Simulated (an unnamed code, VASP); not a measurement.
**Al2BN3: VASP beside the unnamed code**

INCAR

```
PREC     = Accurate       # precision mode
ENCUT    = 600            # plane-wave cutoff, eV
EDIFF    = 1E-7           # SCF threshold, eV
ISMEAR   = 0              # smearing method
SIGMA    = 0.1            # smearing width, eV
LREAL    = False          # projectors in reciprocal space
LASPH    = True           # aspherical terms in the spheres
NELM     = 80             # most SCF steps
ALGO     = Normal         # electronic algorithm
ISIF     = 3              # what is computed and relaxed
LWAVE    = False          # write WAVECAR
LCHARG   = False          # write CHGCAR
GGA      = PE             # functional
IBRION   = 2              # ionic algorithm
NSW      = 90             # ionic steps
EDIFFG   = -0.04          # ionic threshold
```

The input KPOINTS:

```
regular mesh
0
Gamma
  6 6 2
```

POSCAR

```
Al2BN3
1.0
    3.2046086500      0.0000000000      0.0000000000
   -1.6023043300      2.7752725000      0.0000000000
    0.0000000000      0.0000000000      7.8496560200
Al B N
2 1 3
Direct
    0.0000000000      0.0000000000      0.0000000000
    0.3333333300      0.6666666700      0.6666666700
    0.6666666700      0.3333333300      0.3333333300
    0.0000000000      0.0000000000      0.7500000000
    0.3333333300      0.6666666700      0.4166666700
    0.6666666700      0.3333333300      0.0833333300
```

Input for the unnamed code:

```yaml
crystal:
  lattice:
    - [3.20460865, 0.0, 0.0]
    - [-1.60230433, 2.7752725, 0.0]
    - [0.0, 0.0, 7.84965602]
  atoms:
    - { symbol: Al, position: [0.0, 0.0, 0.0] }
    - { symbol: Al, position: [0.33333333, 0.66666667, 0.66666667] }
    - { symbol: B, position: [0.66666667, 0.33333333, 0.33333333] }
    - { symbol: "N", position: [0.0, 0.0, 0.75] }
    - { symbol: "N", position: [0.33333333, 0.66666667, 0.41666667] }
    - { symbol: "N", position: [0.66666667, 0.33333333, 0.08333333] }
basis:
  ecutwfc: 420
kpoints:
  mp_grid: { grid: [6, 6, 2] }
hamiltonian:
  xc: pbe
scf:
  occupations: { method: gaussian, width: 0.1 }
  lower_state_search: "off"
output:
  forces: true
  stress: true
  eigenvalues: true
relax:
  adjacent_minimum: "off"
  f_tol: 0.04
  max_steps: 70
  cell: { stress_tol: 0.4 }
```

Alike in both runs: task relaxation of cell and atoms; functional PBE; k mesh 6 × 6 × 2; occupations gaussian, width 0.1 eV; no spin polarisation.

```csv
,VASP,unnamed code
version,VASP 6.6.1,unnamed code
potentials or method,"VASP PAW PBE potentials, release 64 (Al, B, N), cutoff 600 eV","scalar-relativistic, plane waves, PAW"
valence electrons in the cell,24,24
```

```csv
,VASP,unnamed code,unnamed code less VASP
"gap on the k mesh at the Fermi level, each at its own relaxed structure (eV)",3.10,3.10,+0.004
relaxed volume (Å³/atom),9.13,9.14,+0.013
relaxed cell length with the largest relative difference (Å),7.230,7.234,+0.0040
```

Noted on VASP's run: the volume moved by over 15 %.

How long it took:

|  | VASP | unnamed code |
| --- | --- | --- |
| wall time | not given | 9.3 s |
| run on | 1 core | 1 thread |
| processor | AMD EPYC 7R13 | Intel Xeon 6975P-C (Granite Rapids) |
| launch command | `mpirun -np 1 vasp_std > vasp.out` | `dft run input.yaml --threads 1 --pin off --max-ram 2560MiB --backend cpu --events-out ev --progress --plain --runs-dir out` |

Each run was timed once on a host shared with other jobs, which can slow it. The unnamed code's time covers its whole relaxation, of 9 steps. The unnamed code was a development build. These times show the scale of the cost.
